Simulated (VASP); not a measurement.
Write the native input for VASP 6.6.1 that does the following.

| Item | Value |
| --- | --- |
| Task | single point |
| Functional | r2SCAN |
| Potentials or basis | VASP PAW PBE potentials, release 64 (Nb_sv, Sc_sv, Sn_d, B) |
| Cutoff | 460 eV |
| k mesh | 4 × 4 × 4, shifted |
| Occupations | fermi-dirac, width 0.1 eV |
| Spin | no spin polarisation |
| Dipole correction | no |
| Further INCAR settings | ALGO = Normal; EDIFF = 1e-06; NBANDS = 34 |

Crystal: Sc2NbSnB.

```xyz
5
Lattice="4.4268 0.0052 -0.0358 0.0052 4.4999 -0.0212 -0.0358 -0.0212 4.4366" Properties=species:S:1:pos:R:3 pbc="T T T"
Nb    0.0038    2.2523    2.1939
Sc    2.2134    4.4743    2.1356
Sc    2.1550    2.2575    4.3589
Sn    4.3651    4.4816    4.3515
B     2.2154    2.2463    2.2186
```

One way to write it, as run:

POSCAR

```
Sc2NbSnB
1.0
    4.4268330000      0.0052180000     -0.0357600000
    0.0052180000      4.4999220000     -0.0212220000
   -0.0357600000     -0.0212220000      4.4365690000
Nb Sc Sn B
1 2 1 1
Direct
    0.0042750000      0.5028590000      0.4969420000
    0.5027910000      0.9960320000      0.4901700000
    0.4942040000      0.5057710000      0.9888880000
    0.9928920000      0.9994520000      0.9936190000
    0.5039420000      0.5009870000      0.5065360000
```

INCAR.step1

```
ALGO     = Normal         # electronic algorithm
EDIFF    = 1E-5           # SCF threshold, eV
ENCUT    = 460            # plane-wave cutoff, eV
GGA      = PE             # functional
GGA_COMPAT= False        
ISMEAR   = -1             # smearing method
LASPH    = True           # aspherical terms in the spheres
LCHARG   = False          # write CHGCAR
LREAL    = False          # projectors in reciprocal space
LWAVE    = True           # write WAVECAR
NBANDS   = 34             # bands
NELM     = 120            # most SCF steps
PREC     = Accurate       # precision mode
SIGMA    = 0.1            # smearing width, eV
```

INCAR.step2

```
ALGO     = Normal         # electronic algorithm
EDIFF    = 1E-6           # SCF threshold, eV
ENCUT    = 460            # plane-wave cutoff, eV
GGA_COMPAT= False        
ISIF     = 2              # what is computed and relaxed
ISMEAR   = -1             # smearing method
ISTART   = 1            
LASPH    = True           # aspherical terms in the spheres
LCHARG   = False          # write CHGCAR
LMIXTAU  = True         
LREAL    = False          # projectors in reciprocal space
LWAVE    = False          # write WAVECAR
METAGGA  = R2SCAN         # meta-GGA
NBANDS   = 34             # bands
NELM     = 120            # most SCF steps
PREC     = Accurate       # precision mode
SIGMA    = 0.1            # smearing width, eV
```

KPOINTS

```
Automatic mesh
0
Gamma
  4 4 4
  0 0 0.5
```

Potentials or basis: VASP PAW PBE potentials, release 64 (Nb_sv, Sc_sv, Sn_d, B).

The run is started by

```bash
$ cat potpaw_PBE.64/Nb_sv/POTCAR potpaw_PBE.64/Sc_sv/POTCAR potpaw_PBE.64/Sn_d/POTCAR potpaw_PBE.64/B/POTCAR > POTCAR
$ cp INCAR.step1 INCAR
$ mpirun -np 1 vasp_std > vasp.out
$ cp INCAR.step2 INCAR
$ mpirun -np 1 vasp_std > vasp.out
```

Results of the run:

- Pressure: 7.5 GPa
- Largest force: 1.260 eV/Å
- Band gap on the k mesh: zero (bands 26 and 27 overlap by 1.01 eV)

Caveat: the stress differs along the axes, from 4 to 12 GPa; the PAW data sets were made with another functional, which shifts forces and pressure a little; spin-orbit coupling is left out, which moves the levels of the heavy elements.

Wall time 2.9 min on 1 thread of Intel(R) Xeon(R) Platinum 8259CL CPU @ 2.50GHz (Skylake/Cascade Lake), with other jobs on the host, peak memory 0.25 GiB.
